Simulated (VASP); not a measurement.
Te2Mo, 3 atoms in the cell. The cell holds a slab with vacuum, 3 atoms: a = 3.490 Å, b = 3.490 Å, c = 24.280 Å, α = 90.00°, β = 90.00°, γ = 120.00°. 

| Item | Value |
| --- | --- |
| Program | VASP 6.6.1 |
| Task | single point |
| Functional | PBEsol |
| Dispersion | D4 |
| Potentials or basis | VASP PAW PBE potentials, release 64 (Te, Mo_sv) |
| Cutoff | 400 eV |
| k mesh | 12 × 12 × 1 |
| Occupations | gaussian, width 0.04 eV |
| Spin | no spin polarisation |
| Dipole correction | yes |
| Further INCAR settings | ALGO = Normal; EDIFF = 1e-06; NBANDS = 20; NELMDL = -8 |

Potentials or basis: VASP PAW PBE potentials, release 64 (Te, Mo_sv).

Command:

```sh
$ cat potpaw_PBE.64/Te/POTCAR potpaw_PBE.64/Mo_sv/POTCAR > POTCAR
$ mpirun -np 1 vasp_std > vasp.out
```

Hardware: 1 thread of Intel Xeon 8481C, on a shared host.

Question: Estimate the wall time of this run.

Answer: Wall time 93 s on 1 thread of Intel Xeon 8481C, with other jobs on the host, peak memory 0.31 GiB. Counts: scf iterations 25, k points 19.
